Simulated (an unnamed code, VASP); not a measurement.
# Two plane-wave programs on GaAs

POSCAR

```
GaAs
1.0
    0.0000000000      5.6820934217     -5.6820934217
    5.6820934217      5.6820934217      0.0000000000
    5.6820934217      0.0000000000     -5.6820934217
Ga As
8 8
Direct
    0.0000000000      0.0000000000      0.5000000000
    0.0000000000      0.5000000000      0.5000000000
    0.5000000000      0.0000000000      0.5000000000
    0.5000000000      0.5000000000      0.5000000000
    0.0000000000      0.0000000000      1.0000000000
    0.0000000000      0.5000000000      1.0000000000
    0.5000000000      0.0000000000      1.0000000000
    0.5000000000      0.5000000000      1.0000000000
    0.1250000000      0.1250000000      0.1250000000
    0.1250000000      0.6250000000      0.1250000000
    0.6250000000      0.1250000000      0.1250000000
    0.6250000000      0.6250000000      0.1250000000
    0.1250000000      0.1250000000      0.6250000000
    0.1250000000      0.6250000000      0.6250000000
    0.6250000000      0.1250000000      0.6250000000
    0.6250000000      0.6250000000      0.6250000000
```

Contents of INCAR.step1:

```
SYSTEM = GaAs
  PREC = Accurate
  ENCUT = 520
  EDIFF = 1E-5
  ISMEAR = 0
  SIGMA = 0.01
  LREAL = Auto
  LASPH = .TRUE.
  NELM = 100
  ALGO = Normal
  ISIF = 2
  LWAVE = .TRUE.
  GGA = PE
  NBANDS = 86
  KPAR = 2
```

Contents of INCAR.step2:

```
SYSTEM = GaAs
  PREC = Accurate
  ENCUT = 520
  EDIFF = 1E-7
  ISMEAR = 0
  SIGMA = 0.01
  LREAL = Auto
  LASPH = .TRUE.
  NELM = 100
  ALGO = Normal
  ISIF = 2
  LWAVE = .FALSE.
  LCHARG = .TRUE.
  GGA = PE
  LHFCALC = .TRUE.
  HFSCREEN = 0.2079
  PRECFOCK = Fast
  LVHAR = .TRUE.
  ISTART = 1
  NBANDS = 86
  KPAR = 2
```

Contents of KPOINTS:

```
Automatic mesh
0
G
  2 2 2
  0 0 0
```

Input for the unnamed code:

```yaml
crystal:
  lattice:
    - [0.0, 5.6820934217, -5.6820934217]
    - [5.6820934217, 5.6820934217, 0.0]
    - [5.6820934217, 0.0, -5.6820934217]
  atoms:
    - { symbol: Ga, position: [0.0, 0.0, 0.5] }
    - { symbol: Ga, position: [0.0, 0.5, 0.5] }
    - { symbol: Ga, position: [0.5, 0.0, 0.5] }
    - { symbol: Ga, position: [0.5, 0.5, 0.5] }
    - { symbol: Ga, position: [0.0, 0.0, 1.0] }
    - { symbol: Ga, position: [0.0, 0.5, 1.0] }
    - { symbol: Ga, position: [0.5, 0.0, 1.0] }
    - { symbol: Ga, position: [0.5, 0.5, 1.0] }
    - { symbol: As, position: [0.125, 0.125, 0.125] }
    - { symbol: As, position: [0.125, 0.625, 0.125] }
    - { symbol: As, position: [0.625, 0.125, 0.125] }
    - { symbol: As, position: [0.625, 0.625, 0.125] }
    - { symbol: As, position: [0.125, 0.125, 0.625] }
    - { symbol: As, position: [0.125, 0.625, 0.625] }
    - { symbol: As, position: [0.625, 0.125, 0.625] }
    - { symbol: As, position: [0.625, 0.625, 0.625] }
basis:
  ecutwfc: 420
  xc_grid: 2
kpoints:
  mp_grid: { grid: [2, 2, 2], shift: [0.0, 0.0, 0.0] }
hamiltonian:
  xc: hse06
scf:
  occupations: { method: gaussian, width: 0.01 }
output:
  forces: true
  stress: true
  eigenvalues: true
  write_density: true
  write_potential: true
  elf: true
  volumetric_format: npy
```

Alike in both runs: task single point; functional HSE06; k mesh 2 × 2 × 2; occupations gaussian, width 0.01 eV; no spin polarisation.

|  | VASP | unnamed code |
| --- | --- | --- |
| version | VASP 6.6.1 | unnamed code |
| potentials or method | VASP PAW PBE potentials, release 64 (Ga_d, As) | scalar-relativistic, plane waves, PAW |
| plane-wave cutoff (eV) | 520 | 420 |
| valence electrons in the cell | 144 | 224 |

```csv
,VASP,unnamed code,unnamed code less VASP
gap on the k mesh at the Fermi level (eV),1.34,1.35,+0.004
least direct gap on the mesh (eV),1.34,1.35,+0.004
pressure (GPa),0.2,0.3,+0.09
```

With one functional, cell and mesh, what is left measures potentials, basis and numerics. VASP's potentials hold 144 valence electrons a cell and the unnamed code's 224, so a difference there can come from the potentials and not from the codes. The unnamed code's warnings: stress exchange threshold loose, stress scf threshold loose.

The k mesh is coarse, so the values compare programs but aren't converged.

Cost of the runs:

- unnamed code: 21 s of wall time on 8 threads of an Intel Xeon 6975P-C (Granite Rapids), started by `dft run input.yaml --threads 8 --pin off --max-ram 20480MiB --backend cpu --events-out ev --progress --plain --runs-dir out`.

Each time is that of a single run on a shared host, so it is rough. A time includes anything else that the run computed. The unnamed code was a development build.
